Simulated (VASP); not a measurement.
# Al (Fm-3m) in VASP: single point with PBEsol

Aim: the single point of Al with PBEsol.

Everything below comes from runs of VASP 6.6.1. Logs are shortened: lines on timing, memory, paths and dates and some standing lists are left out, and cuts for length are marked.

### Step 1. The cell of the first run

It takes space group Fm-3m (No. 225, cubic). Conventional cell: a = 4.015 Å, b = 4.015 Å, c = 4.015 Å, α = 90.00°, β = 90.00°, γ = 90.00°. Within 3.7 Å of Al (site symmetry m-3m) lie 12 Al at 2.84 Å.

### Step 2. Single point, PBEsol

INCAR reads:

```
PREC = Accurate
ENCUT = 500
EDIFF = 1E-6
ISMEAR = 0
SIGMA = 0.1
LREAL = False
LASPH = True
NELM = 120
ALGO = Normal
ISIF = 2
LWAVE = False
LCHARG = True
GGA = PS
LELF = True
LVHAR = True
NBANDS = 8
GGA_COMPAT = False
```

KPOINTS reads:

```
regular mesh
0
Gamma
  18 18 18
```

POSCAR reads:

```
Al
1.0
    0.0000000000      2.0073809534      2.0073809534
    2.0073809534      0.0000000000      2.0073809534
    2.0073809534      2.0073809534      0.0000000000
Al
1
Direct
    0.0000000000      0.0000000000      0.0000000000
```

Potentials or basis: VASP PAW PBE potentials, release 64 (Al).

On the command line:

```bash
$ cat potpaw_PBE.64/Al/POTCAR > POTCAR
$ mpirun -np 1 vasp_std > vasp.out
```

OUTCAR:

```text
PREC = Accurate
   ENCUT = 500
   EDIFF = 1E-6
   ISMEAR = 0
   LREAL = False
   LASPH = True
   NELM = 120
   ISIF = 2
   GGA = PS

 ion  position               nearest neighbor table
   1  0.000  0.000  0.000-

  LATTYP: Found a face centered cubic cell.
 ALAT       =     4.0147619068

  Lattice vectors:

 A1 = (   0.0000000000,   2.0073809534,   2.0073809534)
 A2 = (   2.0073809534,   0.0000000000,   2.0073809534)
 A3 = (   2.0073809534,   2.0073809534,   0.0000000000)

Analysis of symmetry for initial positions (statically):
=====================================================================
 Subroutine PRICEL returns:
 Original cell was already a primitive cell.

 Routine SETGRP: Setting up the symmetry group for a
 face centered cubic supercell.

 Subroutine GETGRP returns: Found 48 space group operations
 (whereof 48 operations were pure point group operations)
 out of a pool of 48 trial point group operations.

The static configuration has the point symmetry O_h .

Analysis of symmetry for dynamics (positions and initial velocities):
=====================================================================
 Subroutine PRICEL returns:
 Original cell was already a primitive cell.

 Routine SETGRP: Setting up the symmetry group for a
 face centered cubic supercell.

 Subroutine GETGRP returns: Found 48 space group operations
 (whereof 48 operations were pure point group operations)
 out of a pool of 48 trial point group operations.

The dynamic configuration has the point symmetry O_h .

 Subroutine INISYM returns: Found 48 space group operations
 (whereof 48 operations are pure point group operations),
 and found     1 'primitive' translations

----------------------------------------------------------------------------------------

                                     Primitive cell

  volume of cell :      16.1778

  direct lattice vectors                    reciprocal lattice vectors
     0.000000000  2.007380953  2.007380953    -0.249080773  0.249080773  0.249080773
     2.007380953  0.000000000  2.007380953     0.249080773 -0.249080773  0.249080773
     2.007380953  2.007380953  0.000000000     0.249080773  0.249080773 -0.249080773

  length of vectors
     2.838865369  2.838865369  2.838865369     0.431420554  0.431420554  0.431420554

  position of ions in fractional coordinates (direct lattice)
     0.000000000  0.000000000  0.000000000

  ion indices of the primitive-cell ions
   primitive index   ion index
                 1           1

----------------------------------------------------------------------------------------

 KPOINTS: regular mesh

Automatic generation of k-mesh.
 Grid dimensions read from file:
 generate k-points for:   18   18   18

 Generating k-lattice:

  Cartesian coordinates                     Fractional coordinates (reciprocal lattice)
    -0.013837821  0.013837821  0.013837821     0.055555556  0.000000000  0.000000000
     0.013837821 -0.013837821  0.013837821     0.000000000  0.055555556  0.000000000
     0.013837821  0.013837821 -0.013837821     0.000000000  0.000000000  0.055555556

  Length of vectors
     0.023967809  0.023967809  0.023967809

  Shift w.r.t. Gamma in fractional coordinates (k-lattice)
     0.000000000  0.000000000  0.000000000

 Subroutine IBZKPT returns following result:
 ===========================================

 Found    195 irreducible k-points:

 Following reciprocal coordinates:
            Coordinates               Weight
  0.000000  0.000000  0.000000      1.000000
  0.055556  0.000000  0.000000      8.000000
  0.111111  0.000000  0.000000      8.000000
  0.166667  0.000000  0.000000      8.000000
  0.222222  0.000000  0.000000      8.000000
  0.277778  0.000000  0.000000      8.000000
[... 16 lines left out ...]
 -0.277778  0.055556  0.000000     24.000000
 -0.222222  0.055556  0.000000     24.000000
 [... further k-points ...]
   k-points           NKPTS =    195   k-points in BZ     NKDIM =    195   number of bands    NBANDS=      8
   number of dos      NEDOS =    301   number of ions     NIONS =      1
   total plane-waves  NPLWV =  13824
   dimension x,y,z NGX =    24 NGY =   24 NGZ =   24
   dimension x,y,z NGXF=    48 NGYF=   48 NGZF=   48
   ions per type =               1
   NGX,Y,Z   is equivalent  to a cutoff of  14.05, 14.05, 14.05 a.u.
   NGXF,Y,Z  is equivalent  to a cutoff of  28.11, 28.11, 28.11 a.u.
 SYSTEM =  unknown system
   PREC   = accura    normal or accurate (medium, high low for compatibility)
   ISTART =      0    job   : 0-new  1-cont  2-samecut
   ICHARG =      2    charge: 1-file 2-atom 10-const
   ISPIN  =      1    spin polarized calculation?
   LNONCOLLINEAR =      F non collinear calculations
   LSORBIT =      F    spin-orbit coupling
   LASPH  =      T    aspherical Exc in radial PAW
   ENCUT  =  500.0 eV  36.75 Ry    6.06 a.u.   5.18  5.18  5.18*2*pi/ulx,y,z
   NELM   =    120;   NELMIN=  2; NELMDL= -5     # of ELM steps
   EDIFF  = 0.1E-05   stopping-criterion for ELM
   LREAL  =      F    real-space projection
   EDIFFG = 0.1E-04   stopping-criterion for IOM
   NSW    =      0    number of steps for IOM
   IBRION =     -1    ionic relax: 0-MD 1-quasi-New 2-CG
   NFREE  =      0    steps in history (QN), initial steepest desc. (CG)
   ISIF   =      2    stress and relaxation
   ISYM   =      2    0-nonsym 1-usesym 2-fastsym
   POTIM  = 0.5000    time-step for ionic-motion
   TEBEG  =    0.0;   TEEND  =   0.0 temperature during run
   PSTRESS=    0.0 pullay stress
   NELECT =       3.0000    total number of electrons
   NUPDOWN=      -1.0000    fix difference up-down
   EMIN   =  10.00;   EMAX   =-10.00  energy-range for DOS
   EFERMI =   0.00;   METHOD = LEGACY
   ISMEAR =     0;   SIGMA  =   0.10  broadening in eV -4-tet -1-fermi 0-gaus
   EFERMI_NEDOS =   21; number of points for ismear=-14 and -15
   IALGO  =     38    algorithm
   IMIX   =      4    mixing-type and parameters
     AMIX     =   0.40;   BMIX     =  1.00
     AMIX_MAG =   1.60;   BMIX_MAG =  1.00
  volume/ion in A,a.u.               =      16.18       109.17
  Fermi-wavevector in a.u.,A,eV,Ry     =   0.933560  1.764172 11.857937  0.871534
  Thomas-Fermi vector in A             =   2.060274
   LORBIT       =      0    0 simple, 1 ext, 2 COOP (PROOUT), +10 PAW based schemes
   GGA     = PS    functional components
   LHFCALC =     F    Hartree Fock is set to
   AEXX    =    0.0000 exact exchange contribution
   IVDW    =     0    specifies the selected vdW correction
   LEPSILON=     F    determine dielectric tensor
   LRPA    =     F    only Hartree local field effects (RPA)
 non-spin polarized calculation
 Gauss-broadening in eV      SIGMA  =   0.10
  energy-cutoff  :      500.00
  volume of cell :       16.18
 maximum number of plane-waves:       424
 NGX is ok and might be reduce to    24

 number of electron       3.0000000 magnetization

 Free energy of the ion-electron system (eV)
  ---------------------------------------------------
  ext. energy  EPLUGINS =         0.00000000
  ---------------------------------------------------
  free energy    TOTEN  =        -4.09066714 eV

  energy without entropy =       -4.08767910  energy(sigma->0) =       -4.08917312

 E-fermi :   8.1473     XC(G=0): -10.3289

 val. band max:        8.1327498202   @ k =  -0.2778   0.2778   0.0556
 cond. band min:       8.1557782251   @ k =  -0.4444   0.3333   0.1111
 fundamental gap:      0.0230284050
 Fermi energy:         8.1473275220

 k-point     1 :       0.0000    0.0000    0.0000
  band No.  band energies     occupation
      1      -3.1099      2.00000
      2      20.8611      0.00000
      3      20.8611      0.00000
      4      20.8611      0.00000
      5      22.5027      0.00000
      6      22.5027      0.00000
      7      22.5027      0.00000
      8      24.7853      0.00000

 k-point     2 :       0.0556    0.0000    0.0000
  band No.  band energies     occupation
      1      -3.0249      2.00000
      2      19.3602      0.00000
      3      20.5679      0.00000
      4      20.5679      0.00000
      5      22.9291      0.00000
      6      22.9291      0.00000
      7      23.0498      0.00000
      8      25.6794      0.00000

 k-point     3 :       0.1111    0.0000    0.0000
  band No.  band energies     occupation
      1      -2.7703      2.00000
      2      17.1224      0.00000
      3      20.0693      0.00000
      4      20.0693      0.00000
      5      23.1007      0.00000
      6      23.7990      0.00000
      7      23.7990      0.00000
      8      26.2232      0.00000

 k-point     4 :       0.1667    0.0000    0.0000
  band No.  band energies     occupation
      1      -2.3469      2.00000
      2      14.8647      0.00000
      3      19.6282      0.00000
      4      19.6282      0.00000
      5      22.9306      0.00000
      6      24.4016      0.00000
      7      24.4016      0.00000
      8      25.5743      0.00000

 k-point     5 :       0.2222    0.0000    0.0000
  band No.  band energies     occupation
      1      -1.7563      2.00000
      2      12.6823      0.00000
      3      19.3024      0.00000
      4      19.3024      0.00000
      5      22.7539      0.00000
      6      23.5865      0.00000
      7      23.5865      0.00000
      8      26.5533      0.00000
[... 177 lines left out ...]
 k-point    22 :      -0.3333    0.0556    0.0000
  band No.  band energies     occupation
      1       0.3325      2.00000
      2       8.1023      1.47552
      3      17.3682      0.00000
      4      20.2657      0.00000
      5      20.3216      0.00000
      6      21.7721      0.00000
      7      23.3378      0.00000
      8      26.2420      0.00000

 k-point    23 :      -0.2778    0.0556    0.0000
  band No.  band energies     occupation
      1      -0.6384      2.00000
      2      10.0067      0.00000
      3      17.3862      0.00000
      4      20.2932      0.00000
      5      21.1825      0.00000
      6      22.6423      0.00000
      7      23.2925      0.00000
      8      27.0400      0.00000

 k-point    24 :      -0.2222    0.0556    0.0000
  band No.  band energies     occupation
      1      -1.4480      2.00000
      2      12.0353      0.00000
      3      17.5495      0.00000
      4      20.4288      0.00000
      5      22.1881      0.00000
      6      23.2709      0.00000
      7      23.7135      0.00000
      8      25.9248      0.00000

 [... further k-points ...]
[... 5 lines left out ...]
  --------------------------------------------------------------------------------------
  -------------------------------------------------------------------------------------
  Total        0.0078365      0.0078365      0.0078365      0.0000000      0.0000000      0.0000000
  in kB        0.7760948      0.7760948      0.7760948      0.0000000      0.0000000      0.0000000
  external PRESSURE =       0.7760948 kB  Pullay stress =       0.0000000 kB

 VOLUME and BASIS-vectors are now :
 -----------------------------------------------------------------------------
  energy-cutoff  :      500.00
  volume of cell :       16.18
      direct lattice vectors                 reciprocal lattice vectors
     0.000000000  2.007380953  2.007380953    -0.249080773  0.249080773  0.249080773
     2.007380953  0.000000000  2.007380953     0.249080773 -0.249080773  0.249080773
     2.007380953  2.007380953  0.000000000     0.249080773  0.249080773 -0.249080773

 POSITION                                       TOTAL-FORCE (eV/Angst)
 -----------------------------------------------------------------------------------
      0.00000      0.00000      0.00000        -0.000000      0.000000      0.000000
 -----------------------------------------------------------------------------------
    total drift:                               -0.000000     -0.000000      0.000000

  FREE ENERGIE OF THE ION-ELECTRON SYSTEM (eV)
  ---------------------------------------------------
  free  energy   TOTEN  =        -4.0906671351 eV

  energy  without entropy=       -4.0876790977  energy(sigma->0) =       -4.08917312
```

It took 15 s on 1 thread of Intel Xeon 8481C, shared host; peak memory 0.14 GiB.

What came out:

```yaml
Free_energy: -4.0907 eV
Pressure: 0.1 GPa
Band_gap_on_the_k_mesh: zero (an odd number of electrons rules out a gap without spin polarisation)
```

Caveat: the PAW data sets were made with another functional, which shifts forces and pressure a little.

The gap in the log of VASP goes by the Fermi energy; the results here count the filled bands.